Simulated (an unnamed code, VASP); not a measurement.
**Al: VASP beside the unnamed code**

```
CELL_PARAMETERS angstrom
2.53121 0.00000 0.00000
-1.26560 2.19209 0.00000
0.00000 0.00000 4.86685
ATOMIC_POSITIONS crystal
Al 0.66667 0.33333 0.75000
Al 0.33333 0.66667 0.25000
```

Change from the starting cell: strain -0.1000 x Voigt [1, 1, 0, 0, 0, 0], atoms carried along.

Alike in both runs: task single point; functional PBEsol; k mesh 18 × 18 × 10; occupations gaussian, width 0.15 eV; no spin polarisation.

```csv
,VASP,unnamed code
version,VASP 6.6.1,unnamed code
potentials or method,"VASP PAW PBE potentials, release 64 (Al)","scalar-relativistic, plane waves, PAW"
plane-wave cutoff (eV),520,420
valence electrons in the cell,6,6
```

The unnamed code gave:

* gap on the k mesh at the Fermi level (eV): none
* pressure (GPa): 27.7
* traceless stress, the component that is largest in VASP (GPa): -19.66

**Question.** Estimate VASP's values.

**Answer.** gap on the k mesh at the Fermi level (eV): none; pressure (GPa): 27.9; traceless stress, the component that is largest in VASP (GPa): -19.80.

VASP's potentials were made for PBE, not for PBEsol. A gap of «none» marks a metal or a gap that the smearing closes. The functional is the same, so the differences come from potentials, cutoffs and numerics.

Run times:

|  | VASP | unnamed code |
| --- | --- | --- |
| wall time | not given | 6.4 s |
| run on | 1 core | 1 thread |
| processor | AMD EPYC 7R43 (Zen 3) | Intel Xeon at 2.5 GHz (Skylake/Cascade Lake) |
| launch command | `mpirun -np 1 vasp_std > vasp.out` | `dft run input.yaml --threads 1 --pin off --max-ram 2560MiB --backend cpu --events-out ev --progress --plain --runs-dir out` |

Each run was timed once on a shared host, so it is rough. A run may also have computed things that aren't shown. The unnamed code was a development build.
